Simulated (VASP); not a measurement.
Wanted: the native input for a VASP 6.6.1 run.

```
Task                   : single point
Functional             : PBE
Potentials or basis    : VASP PAW PBE potentials, release 64 (Al, Si)
Cutoff                 : 520 eV
k mesh                 : 14 × 14 × 1
Occupations            : fermi-dirac, width 0.08 eV
Spin                   : no spin polarisation
Dipole correction      : yes
Further INCAR settings : ALGO = Normal; EDIFF = 1e-07; NBANDS = 18
```

The structure of Al5Si lies in POSCAR:

```
Al5Si
1.0
    2.8574853682      0.0000000000      0.0000000000
    0.0000000000      2.8574853682      0.0000000000
    0.0000000000      0.0000000000     26.1027000000
Al Si
5 1
Direct
    0.2500000000      0.2500000000      0.3046289729
    0.7500000000      0.7500000000      0.3834679539
    0.7500000000      0.7500000000      0.5387405689
    0.2500000000      0.2500000000      0.6165320451
    0.7500000000      0.7500000000      0.6953710288
    0.2500000000      0.2500000000      0.4612594304
```

The input as run:

INCAR

```
SYSTEM = Al5Si
PREC = Accurate
ENCUT = 520
EDIFF = 1E-7
ISMEAR = -1
SIGMA = 0.08
LREAL = .FALSE.
LASPH = .TRUE.
NELM = 80
ALGO = Normal
ISIF = 2
LWAVE = .FALSE.
LCHARG = .TRUE.
LDIPOL = .TRUE.
IDIPOL = 3
DIPOL = 0.5 0.5 0.500
GGA = PE
LELF = .TRUE.
LVHAR = .TRUE.
LVACPOTAV = .TRUE.
NBANDS = 18
```

KPOINTS

```
regular mesh
0
G
  14 14 1
  0 0 0
```

Potentials or basis: VASP PAW PBE potentials, release 64 (Al, Si).

Launch:

```console
$ cat potpaw_PBE.64/Al/POTCAR potpaw_PBE.64/Si/POTCAR > POTCAR
$ mpirun -np 1 vasp_std > vasp.out
```

It gave:

```
Largest force          : 0.262 eV/Å
Band gap on the k mesh : zero (an odd number of electrons rules out a gap without spin polarisation)
```

Run time: 2.7 min on 1 thread of AMD EPYC 9R45 96-Core Processor (Zen 5), with other jobs on the host, peak memory 0.34 GiB.
